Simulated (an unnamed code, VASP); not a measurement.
## One calculation of SnS, two programs

File INCAR:

```
PREC = Accurate
ENCUT = 500
EDIFF = 1E-6
ISMEAR = 0
SIGMA = 0.02
LREAL = F
LASPH = T
NELM = 120
ALGO = Normal
ISIF = 2
LWAVE = F
LCHARG = F
GGA = PE
NBANDS = 50
GGA_COMPAT = F
```

Contents of KPOINTS:

```
Automatic mesh
0
Gamma
  4 8 6
```

The input POSCAR:

```
SnS
1.0
   11.4466922714      0.0000000000      0.0000000000
    0.0000000000      4.0254287767      0.0000000000
    0.0000000000      0.0000000000      4.4468756675
Sn S
4 4
Direct
    0.6215861457      0.2500000000      0.6297789746
    0.8784138543      0.7500000000      0.1297789746
    0.1215861457      0.2500000000      0.8702210254
    0.3784138543      0.7500000000      0.3702210254
    0.3500031517      0.2500000000      0.9768203688
    0.1499968483      0.7500000000      0.4768203688
    0.8500031517      0.2500000000      0.5231796312
    0.6499968483      0.7500000000      0.0231796312
```

Input for the unnamed code:

```yaml
crystal:
  lattice:
    - [11.4466922714, 0.0, 0.0]
    - [0.0, 4.0254287767, 0.0]
    - [0.0, 0.0, 4.4468756675]
  atoms:
    - { symbol: Sn, position: [0.6215861457, 0.25, 0.6297789746] }
    - { symbol: Sn, position: [0.8784138543, 0.75, 0.1297789746] }
    - { symbol: Sn, position: [0.1215861457, 0.25, 0.8702210254] }
    - { symbol: Sn, position: [0.3784138543, 0.75, 0.3702210254] }
    - { symbol: S, position: [0.3500031517, 0.25, 0.9768203688] }
    - { symbol: S, position: [0.1499968483, 0.75, 0.4768203688] }
    - { symbol: S, position: [0.8500031517, 0.25, 0.5231796312] }
    - { symbol: S, position: [0.6499968483, 0.75, 0.0231796312] }
basis:
  ecutwfc: 420
kpoints:
  mp_grid: { grid: [4, 8, 6] }
  band_path:
    path:
      - [[0.0, 0.0, 0.0], [0.5, 0.0, 0.0], [0.5, 0.5, 0.0], [0.0, 0.5, 0.0], [0.0, 0.0, 0.0], [0.0, 0.0, 0.5], [0.5, 0.0, 0.5], [0.5, 0.5, 0.5], [0.0, 0.5, 0.5], [0.0, 0.0, 0.5]]
      - [[0.5, 0.0, 0.0], [0.5, 0.0, 0.5]]
      - [[0.0, 0.5, 0.0], [0.0, 0.5, 0.5]]
      - [[0.5, 0.5, 0.0], [0.5, 0.5, 0.5]]
    npoints: 14
hamiltonian:
  xc: pbe
scf:
  occupations: { method: gaussian, width: 0.02 }
  n_extra_bands: 20
output:
  forces: true
  stress: true
  eigenvalues: true
  populations: true
  dos: { projected: true, de: 0.02, nscf_kmesh: { grid: [6, 12, 9] } }
  bader: true
  write_density: true
  write_potential: true
  elf: true
  volumetric_format: npy
```

Alike in both runs: task single point; functional PBE; k mesh 4 × 8 × 6; occupations gaussian, width 0.02 eV; no spin polarisation.

|  | VASP | unnamed code |
| --- | --- | --- |
| version | VASP 6.6.1 | unnamed code |
| potentials or method | VASP PAW PBE potentials, release 64 (Sn_d, S) | scalar-relativistic, plane waves, PAW |
| plane-wave cutoff (eV) | 500 | 420 |
| valence electrons in the cell | 80 | 80 |

The unnamed code gave:

```
gap on the k mesh at the Fermi level (eV) : 1.05
least direct gap on the mesh (eV)         : 1.33
pressure (GPa)                            : 0.0
```

Task: Estimate VASP's values.

Result: gap on the k mesh at the Fermi level (eV): 1.05; least direct gap on the mesh (eV): 1.32; pressure (GPa): -0.1.

How long it took:

|  | unnamed code | VASP |
| --- | --- | --- |
| wall time | 270 s | not given |
| run on | 1 thread | 1 core |
| processor | Arm Neoverse V1 | Intel Xeon Platinum 8259CL (Skylake/Cascade Lake) |
| launch command | `dft run input.yaml --threads 1 --pin off --max-ram 2560MiB --backend cpu --events-out ev --progress --plain --runs-dir out` | `mpirun -np 1 vasp_std > vasp.out` |

Each run was timed once on a host shared with other jobs, which can slow it. A time includes anything else that the run computed. The unnamed code was a development build.
